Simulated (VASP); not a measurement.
# WS2 (l.b): single point with LDA

The system is WS2 (l.b), a slab with vacuum.

```
CELL_PARAMETERS angstrom
3.12294 0.00000 0.00000
-1.56147 2.70455 0.00000
0.00000 0.00000 24.26000
ATOMIC_POSITIONS crystal
S 0.33333 0.66667 0.56009
S 0.33333 0.66667 0.68892
W 0.66667 0.33333 0.62456
```

```
Program             : VASP 6.6.1
Task                : single point
Functional          : LDA
Potentials or basis : VASP PAW LDA potentials, release 64 (S, W_sv)
Cutoff              : 400 eV
k mesh              : 12 × 12 × 1
Occupations         : gaussian, width 0.04 eV
Spin                : no spin polarisation
```

* Largest force: 0.046 eV/Å
* Band gap on the k mesh: 2.01 eV, direct

Forces in eV/Å, atoms in the order of the input:
```
S    0.000  0.000  0.000
S    0.000  0.000  0.046
W    0.000  0.000 -0.046
```

Levels at points of the mesh, in eV from the valence-band top:
| k point | band 10 | band 11 | band 12 | band 13 | band 14 | band 15 | band 16 | band 17 |
| --- | --- | --- | --- | --- | --- | --- | --- | --- |
| (0.00, 0.00, 0.00) | -2.22 | -1.55 | -1.55 | -0.18 | 3.06 | 3.06 | 3.25 | 3.25 |
| (0.50, 0.00, 0.00) | -3.45 | -2.18 | -1.11 | -0.93 | 3.09 | 3.48 | 4.11 | 4.95 |

Run time: 65 s on 1 thread of Intel(R) Xeon(R) Platinum 8488C (Sapphire Rapids) (shared host), peak memory 0.21 GiB.

Caveat: spin-orbit coupling is left out, which moves the levels of the heavy elements.
